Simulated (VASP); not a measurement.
Input of a VASP 6.6.1 run:

INCAR

```
ALGO = Normal
DIPOL = 0.5 0.5 0.298
EDIFF = 1E-7
EDIFFG = -0.005
ENCUT = 700
GGA_COMPAT = F
IBRION = 2
IDIPOL = 3
ISIF = 3
ISMEAR = -1
LASPH = T
LATTICE_CONSTRAINTS = .TRUE. .TRUE. .FALSE.
LCHARG = F
LDIPOL = T
LREAL = F
LWAVE = F
NELM = 120
NELMDL = -8
NELMIN = 4
NSW = 80
PREC = Accurate
SIGMA = 0.02
```

File KPOINTS:

```
k-points
0
Gamma
  12 12 1
```

File POSCAR:

```
WSO
1.0
    3.0053132342      0.0000000000      0.0000000000
   -1.5026566171      2.6026776072      0.0000000000
    0.0000000000      0.0000000000     30.2124244000
W O S
1 1 1
Direct
    0.3333333333      0.6666666667      0.3030654136
    0.6666666667      0.3333333333      0.3416481982
    0.6666666667      0.3333333333      0.2489584630
```

Potentials or basis: VASP PAW LDA potentials, release 64 (W_sv, O, S).

The run is started by

```sh
$ cat potpaw_LDA.64/W_sv/POTCAR potpaw_LDA.64/O/POTCAR potpaw_LDA.64/S/POTCAR > POTCAR
$ mpirun -np 1 vasp_std > vasp.out
```

**Question.** Estimate the relaxed cell.

**Answer.** a = 2.961 Å, b = 2.961 Å, c = 30.212 Å, α = 90.00°, β = 90.00°, γ = 120.00°.

**Question.** Estimate the space group after relaxing (to 0.1 Å).

**Answer.** P3m1 (No. 156).

**Question.** What does it give for the band gap on the k mesh?

**Answer.** 1.67 eV (least direct gap 2.47 eV).

The path:
| step | energy change (eV) | largest force (eV/Å) | pressure (GPa) | volume (Å³) |
| --- | --- | --- | --- | --- |
| 1 | 0.0000 | 0.6978 | -1.54 | 236.32 |
| 2 | 0.0982 | 1.3829 | 3.16 | 217.76 |
| 3 | -0.0465 | 0.0455 | -0.05 | 229.38 |
| 4 | -0.0465 | 0.0336 | -0.02 | 229.24 |
| 5 | -0.0465 | 0.0252 | 0.01 | 229.10 |
| 6 | -0.0465 | 0.0419 | -0.05 | 229.49 |
| 7 | -0.0465 | 0.0218 | -0.02 | 229.32 |
| 8 | -0.0465 | 0.0199 | -0.02 | 229.30 |
| 9 | -0.0466 | 0.0048 | -0.01 | 229.37 |

Caveat: the relaxation moved the vacuum too, so the length across it says nothing of the material; spin-orbit coupling is left out, which moves the levels of the heavy elements.

Time and hardware: the LDA cell relaxation behind this (3 atoms in its input) took 9.3 min of wall time on one MPI rank of AMD EPYC 9R45 (Zen 5). The host was shared with other jobs, which can slow a run.
